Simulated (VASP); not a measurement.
Wanted: the native input for a VASP 6.6.1 run.

- Task: single point
- Functional: PBE
- Dispersion: D3(BJ)
- Potentials or basis: VASP PAW PBE potentials, release 64 (W_sv, S)
- Cutoff: 400 eV
- k mesh: 12 × 12 × 1
- Occupations: gaussian, width 0.1 eV
- Spin: no spin polarisation
- Dipole correction: yes
- Further INCAR settings: ALGO = Normal; EDIFF = 1e-06; NBANDS = 20; NELMDL = -8

The structure of WS2 lies in POSCAR:

```
WS2
1.0
    3.1686761007      0.0000000000      0.0000000000
   -1.5843380504      2.7441539995      0.0000000000
    0.0000000000      0.0000000000     23.8714680789
W S
1 2
Direct
    0.0000000000      0.0000000000      0.2552363767
    0.3333333333      0.6666666667      0.3219631911
    0.6666666667      0.3333333333      0.1885095623
```

One way to write it, as run:

INCAR

```
SYSTEM = WS2
ALGO     = Normal         ! electronic algorithm
DIPOL    = 0.5 0.5 0.255
EDIFF    = 1E-6           ! SCF threshold, eV
ENCUT    = 400            ! plane-wave cutoff, eV
GGA      = PE             ! functional
GGA_COMPAT= .False.      
IDIPOL   = 3            
ISIF     = 2              ! what is computed and relaxed
ISMEAR   = 0              ! smearing method
IVDW     = 12             ! dispersion correction
LASPH    = .True.         ! aspherical terms in the spheres
LCHARG   = .True.         ! write CHGCAR
LDIPOL   = .True.       
LELF     = .True.         ! ELF
LREAL    = .False.        ! projectors in reciprocal space
LVACPOTAV= .True.       
LVHAR    = .True.       
LWAVE    = .False.        ! write WAVECAR
NBANDS   = 20             ! bands
NELM     = 120            ! most SCF steps
NELMDL   = -8           
PREC     = Accurate       ! precision mode
SIGMA    = 0.1            ! smearing width, eV
```

KPOINTS

```
k-points
0
Gamma
  12 12 1
  0 0 0
```

Potentials or basis: VASP PAW PBE potentials, release 64 (W_sv, S).

Command:

```bash
$ cat potpaw_PBE.64/W_sv/POTCAR potpaw_PBE.64/S/POTCAR > POTCAR
$ mpirun -np 1 vasp_std > vasp.out
```

It gave:

* Largest force: 0.036 eV/Å
* Band gap on the k mesh: zero (band 13 reaches -1.00 eV, above the bottom of band 14 at -2.06 eV)
* Dispersion energy per atom: -0.308 eV

Caveat: spin-orbit coupling is left out, which moves the levels of the heavy elements.

Run time: 3.3 min on 1 thread of AMD EPYC 7R43 64-Core Processor (Zen 3), on a shared host, peak memory 0.26 GiB.
